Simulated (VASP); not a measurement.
# GaN (P3m1) in VASP: a series of runs, part 2 of 2

VASP 6.6.1. Earlier steps stand in the parts before.

### Step 3. Single point, r2SCAN (the distance across one plane changed)

The input, POSCAR:

```
GaN
1.0
   -3.1799996605      0.0000000000      0.0000000000
   -1.5899998302     -2.7539604900      0.0000000000
    0.0000000000      0.0000000000     11.0820000000
Ga N
4 4
Direct
    0.3333333333      0.3333333333      0.6118367623
    0.3333333333      0.3333333333      0.1456754196
    0.6666666667      0.6666666667      0.8449174337
    0.6666666667      0.6666666667      0.3787560910
    0.3333333333      0.3333333333      0.7866472658
    0.3333333333      0.3333333333      0.3204859231
    0.6666666667      0.6666666667      0.0874052518
    0.6666666667      0.6666666667      0.5535665945
```

The input, INCAR.step1:

```
ALGO = Normal
EDIFF = 1E-4
ENCUT = 520
GGA = PE
ISMEAR = 0
LASPH = True
LCHARG = False
LREAL = False
LWAVE = True
NBANDS = 46
NELM = 60
PREC = Accurate
SIGMA = 0.05
```

The input, INCAR.step2:

```
ALGO = Normal
EDIFF = 1E-6
ENCUT = 520
ISIF = 2
ISMEAR = 0
ISTART = 1
LASPH = True
LCHARG = False
LMIXTAU = True
LREAL = False
LWAVE = False
METAGGA = R2SCAN
NBANDS = 46
NELM = 60
PREC = Accurate
SIGMA = 0.05
```

The input, KPOINTS:

```
k-points
0
Gamma
  10 10 3
```

Potentials or basis: VASP PAW PBE potentials, release 64 (Ga_d, N).

Started as:

```
cat potpaw_PBE.64/Ga_d/POTCAR potpaw_PBE.64/N/POTCAR > POTCAR
cp INCAR.step1 INCAR
mpirun -np 1 vasp_std > vasp.out
cp INCAR.step2 INCAR
mpirun -np 1 vasp_std > vasp.out
```

It took 9.6 min on 1 thread of Intel Xeon Platinum 8488C (Sapphire Rapids), shared host; peak memory 0.28 GiB.

It converged, with:

```yaml
Free_energy: -86.1881 eV
Pressure: -2.2 GPa
Largest_force: 1.903 eV/Å
Band_gap_on_the_k_mesh: 0.35 eV
```

Forces on the atoms (eV/Å):
```
Ga   0.000  0.000 -0.935
Ga   0.000  0.000 -1.894
Ga   0.000  0.000  1.903
Ga   0.000  0.000 -0.950
N    0.000  0.000  1.055
N    0.000  0.000  0.985
N    0.000  0.000 -1.055
N    0.000  0.000  0.890
```

Stress tensor (GPa, compression positive):
```
 0.39  0.00  0.00
 0.00  0.39  0.00
 0.00  0.00 -7.47
```

Levels at points of the mesh, in eV from the valence-band top:
```csv
k point,band 32,band 33,band 34,band 35,band 36,band 37,band 38,band 39,band 40,band 41
"(0.00, 0.00, 0.00)",-1.25,-1.25,-0.98,0.00,0.00,0.35,2.97,3.64,4.32,5.62
"(0.50, 0.00, 0.00)",-3.43,-2.86,-2.63,-1.64,-1.34,2.34,3.34,4.41,4.62,5.29
```

Caveat: the cell differs from its parent crystal (the distance across one plane changed); the PAW data sets were made with another functional, which shifts forces and pressure a little.

### Step 4. Single point, r2SCAN (the distance across one plane changed)

The input, POSCAR:

```
GaN
1.0
   -3.1799996605      0.0000000000      0.0000000000
   -1.5899998302     -2.7539604900      0.0000000000
    0.0000000000      0.0000000000     11.3320000000
Ga N
4 4
Direct
    0.3333333333      0.3333333333      0.5983387752
    0.3333333333      0.3333333333      0.1424616131
    0.6666666667      0.6666666667      0.8262773562
    0.6666666667      0.6666666667      0.3704001941
    0.3333333333      0.3333333333      0.7692927109
    0.3333333333      0.3333333333      0.3134155489
    0.6666666667      0.6666666667      0.0854769679
    0.6666666667      0.6666666667      0.5413541299
```

The input, INCAR.step1:

```
SYSTEM = GaN
PREC     = Accurate       ! precision mode
ENCUT    = 520            ! plane-wave cutoff, eV
ISMEAR   = 0              ! smearing method
SIGMA    = 0.05           ! smearing width, eV
LREAL    = .False.        ! projectors in reciprocal space
LASPH    = .True.         ! aspherical terms in the spheres
NELM     = 60             ! most SCF steps
NBANDS   = 46             ! bands
GGA      = PE             ! functional
ALGO     = Normal         ! electronic algorithm
EDIFF    = 1E-4           ! SCF threshold, eV
LWAVE    = .True.         ! write WAVECAR
LCHARG   = .False.        ! write CHGCAR
```

The input, INCAR.step2:

```
SYSTEM = GaN
PREC     = Accurate       ! precision mode
ENCUT    = 520            ! plane-wave cutoff, eV
EDIFF    = 1E-7           ! SCF threshold, eV
ISMEAR   = 0              ! smearing method
SIGMA    = 0.05           ! smearing width, eV
LREAL    = .False.        ! projectors in reciprocal space
LASPH    = .True.         ! aspherical terms in the spheres
NELM     = 60             ! most SCF steps
ALGO     = Normal         ! electronic algorithm
ISIF     = 2              ! what is computed and relaxed
LWAVE    = .False.        ! write WAVECAR
LCHARG   = .False.        ! write CHGCAR
METAGGA  = R2SCAN         ! meta-GGA
LMIXTAU  = .True.       
NBANDS   = 46             ! bands
ISTART   = 1
```

The input, KPOINTS:

```
Automatic mesh
0
Gamma
  10 10 3
  0 0 0
```

Started as:

```
cat potpaw_PBE.64/Ga_d/POTCAR potpaw_PBE.64/N/POTCAR > POTCAR
cp INCAR.step1 INCAR
mpirun -np 1 vasp_std > vasp.out
cp INCAR.step2 INCAR
mpirun -np 1 vasp_std > vasp.out
```

Run time: 12 min. Hardware: 1 thread of Intel Xeon Platinum 8488C (Sapphire Rapids), shared host; peak memory 0.29 GiB.

Results (log left out):

```yaml
Free_energy: -85.6396 eV
Pressure: -1.9 GPa
Largest_force: 2.218 eV/Å
Band_gap_on_the_k_mesh: zero (filled and empty bands touch)
```

Forces in eV/Å, atoms in the order of the input:
```
Ga   0.000  0.000 -1.049
Ga   0.000  0.000 -2.218
Ga   0.000  0.000  1.523
Ga   0.000  0.000 -1.107
N    0.000  0.000  1.187
N    0.000  0.000  1.156
N    0.000  0.000 -0.522
N    0.000  0.000  1.031
```

Stress tensor (GPa, compression positive):
```
 0.43  0.00  0.00
 0.00  0.43  0.00
 0.00  0.00 -6.44
```

Levels at points of the mesh, in eV from the Fermi level:
| k point | band 33 | band 34 | band 35 | band 36 | band 37 | band 38 | band 39 | band 40 |
| --- | --- | --- | --- | --- | --- | --- | --- | --- |
| (0.00, 0.00, 0.00) | -1.50 | -1.17 | -0.26 | -0.03 | -0.03 | 2.55 | 3.31 | 3.85 |
| (0.50, 0.00, 0.00) | -3.07 | -2.88 | -1.51 | -1.40 | 1.53 | 2.89 | 3.95 | 4.32 |

Caveat: the cell differs from its parent crystal (the distance across one plane changed); semilocal functionals underestimate gaps, so a narrow gap can read as zero; the PAW data sets were made with another functional, which shifts forces and pressure a little.

### Step 5. Single point, r2SCAN (the distance across one plane changed)

The input, POSCAR:

```
GaN
1.0
   -3.1799996605      0.0000000000      0.0000000000
   -1.5899998302     -2.7539604900      0.0000000000
    0.0000000000      0.0000000000     14.8320000000
Ga N
4 4
Direct
    0.3333333333      0.3333333333      0.4571450243
    0.3333333333      0.3333333333      0.1088440534
    0.6666666667      0.6666666667      0.6312955097
    0.6666666667      0.6666666667      0.2829945388
    0.3333333333      0.3333333333      0.5877578883
    0.3333333333      0.3333333333      0.2394569175
    0.6666666667      0.6666666667      0.0653064320
    0.6666666667      0.6666666667      0.4136074029
```

The input, INCAR.step1:

```
PREC = Accurate
ENCUT = 520
ISMEAR = 0
SIGMA = 0.05
LREAL = False
LASPH = True
NELM = 80
NBANDS = 46
GGA = PE
ALGO = Normal
EDIFF = 1E-4
LWAVE = True
LCHARG = False
```

The input, INCAR.step2:

```
PREC = Accurate
ENCUT = 520
EDIFF = 1E-7
ISMEAR = 0
SIGMA = 0.05
LREAL = False
LASPH = True
NELM = 80
ALGO = Normal
ISIF = 2
LWAVE = False
LCHARG = False
METAGGA = R2SCAN
LMIXTAU = True
NBANDS = 46
ISTART = 1
```

The input, KPOINTS:

```
Automatic mesh
0
Gamma
  10 10 3
```

Started as:

```
cat potpaw_PBE.64/Ga_d/POTCAR potpaw_PBE.64/N/POTCAR > POTCAR
cp INCAR.step1 INCAR
mpirun -np 1 vasp_std > vasp.out
cp INCAR.step2 INCAR
mpirun -np 1 vasp_std > vasp.out
```

Wall time 38 min (1 thread of Intel Xeon 8259CL, shared host); peak memory 0.36 GiB.

The run converged. Its results:

| Property | Result |
| --- | --- |
| Free energy | -83.8036 eV |
| Pressure | 0.7 GPa |
| Largest force | 2.179 eV/Å |
| Band gap on the k mesh | zero (bands 36 and 37 overlap by 0.51 eV) |

Forces on the atoms (eV/Å):
```
Ga   0.000  0.000 -1.340
Ga   0.000  0.000 -2.179
Ga   0.000  0.000 -0.100
Ga   0.000  0.000 -1.239
N    0.000  0.000  1.004
N    0.000  0.000  1.437
N    0.000  0.000  1.292
N    0.000  0.000  1.124
```

Stress tensor (GPa, compression positive):
```
-0.62  0.00  0.00
 0.00 -0.62  0.00
 0.00  0.00  3.41
```

Levels at points of the mesh, in eV from the Fermi level:
| k point | band 33 | band 34 | band 35 | band 36 | band 37 | band 38 | band 39 | band 40 |
| --- | --- | --- | --- | --- | --- | --- | --- | --- |
| (0.00, 0.00, 0.00) | -0.95 | -0.95 | -0.13 | 0.49 | 0.49 | 2.55 | 3.14 | 3.89 |
| (0.50, 0.00, 0.00) | -2.51 | -2.35 | -0.87 | -0.13 | 0.43 | 2.89 | 4.16 | 4.79 |

Caveat: the cell differs from its parent crystal (the distance across one plane changed); the PAW data sets were made with another functional, which shifts forces and pressure a little.

### Step 6. Single point, r2SCAN (the distance across one plane changed)

The input, POSCAR:

```
GaN
1.0
   -3.1799996605      0.0000000000      0.0000000000
   -1.5899998302     -2.7539604900      0.0000000000
    0.0000000000      0.0000000000     16.3320000000
Ga N
4 4
Direct
    0.3333333333      0.3333333333      0.4151588905
    0.3333333333      0.3333333333      0.0988473549
    0.6666666667      0.6666666667      0.5733146583
    0.6666666667      0.6666666667      0.2570031227
    0.3333333333      0.3333333333      0.5337757164
    0.3333333333      0.3333333333      0.2174641807
    0.6666666667      0.6666666667      0.0593084129
    0.6666666667      0.6666666667      0.3756199486
```

The input, INCAR.step1:

```
ALGO = Normal ; EDIFF = 1E-4
ENCUT = 520 ; GGA = PE
ISMEAR = 0 ; LASPH = T
LCHARG = F ; LREAL = F
LWAVE = T ; NBANDS = 46
NELM = 60 ; PREC = Accurate
SIGMA = 0.05
```

The input, INCAR.step2:

```
ALGO = Normal ; EDIFF = 1E-7
ENCUT = 520 ; ISIF = 2
ISMEAR = 0 ; ISTART = 1
LASPH = T ; LCHARG = T
LELF = T ; LMIXTAU = T
LREAL = F ; LVHAR = T
LWAVE = F ; METAGGA = R2SCAN
NBANDS = 46 ; NELM = 60
PREC = Accurate ; SIGMA = 0.05
```

The input, KPOINTS:

```
k-points
0
Gamma
  10 10 3
```

Potentials or basis: VASP PAW PBE potentials, release 64 (Ga_d, N).

Started as:

```
cat potpaw_PBE.64/Ga_d/POTCAR potpaw_PBE.64/N/POTCAR > POTCAR
cp INCAR.step1 INCAR
mpirun -np 1 vasp_std > vasp.out
cp INCAR.step2 INCAR
mpirun -np 1 vasp_std > vasp.out
```

Run time: 38 min. Hardware: 1 thread of Intel Xeon 8259CL, shared host; peak memory 0.4 GiB.

It converged, with:

* Free energy: -83.7734 eV
* Pressure: 0.7 GPa
* Largest force: 2.231 eV/Å
* Band gap on the k mesh: zero (bands 36 and 37 overlap by 0.51 eV)

Forces in eV/Å, atoms in the order of the input:
```
Ga   0.000  0.000 -1.345
Ga   0.000  0.000 -2.231
Ga   0.000  0.000 -0.051
Ga   0.000  0.000 -1.238
N    0.000  0.000  0.956
N    0.000  0.000  1.427
N    0.000  0.000  1.381
N    0.000  0.000  1.100
```

Stress tensor (GPa, compression positive):
```
-0.55  0.00  0.00
 0.00 -0.55  0.00
 0.00  0.00  3.19
```

Levels at points of the mesh, in eV from the Fermi level:
```tsv
k point	band 32	band 33	band 34	band 35	band 36	band 37	band 38	band 39	band 40	band 41
(0.00, 0.00, 0.00)	-1.10	-0.95	-0.95	-0.10	0.48	0.48	2.52	3.16	3.91	5.22
(0.50, 0.00, 0.00)	-3.37	-2.51	-2.35	-0.88	-0.13	0.44	2.91	4.18	4.80	5.73
```

Caveat: the cell differs from its parent crystal (the distance across one plane changed); the PAW data sets were made with another functional, which shifts forces and pressure a little.

### Step 7. Overview

```csv
cell,gap on the mesh (eV),pressure (GPa),largest force (eV/Å)
"a = 3.180, b = 3.180, c = 10.832 Å, angles 90.0, 90.0, 60.0°, 8 atoms",1.08,-2.1,2.05
"a = 3.180, b = 3.180, c = 11.082 Å, angles 90.0, 90.0, 60.0°, 8 atoms",0.35,-2.2,1.90
"a = 3.180, b = 3.180, c = 11.332 Å, angles 90.0, 90.0, 60.0°, 8 atoms",none,-1.9,2.22
"a = 3.180, b = 3.180, c = 14.832 Å, angles 90.0, 90.0, 60.0°, 8 atoms",none,0.7,2.18
"a = 3.180, b = 3.180, c = 16.332 Å, angles 90.0, 90.0, 60.0°, 8 atoms",none,0.7,2.23
```

Alike in all rows: task single point; level r2SCAN; potentials or basis VASP PAW PBE potentials, release 64 (Ga_d, N); no spin polarisation; k mesh 10 × 10 × 3; cutoff (eV) 520; smearing gaussian 0.05 eV.

Caveats: the PAW data sets were made with another functional, which shifts forces and pressure a little; semilocal functionals underestimate gaps, so a narrow gap can read as zero (at least some runs).

Total energies depend on the potentials used, so only differences within one code and one set of settings carry meaning.
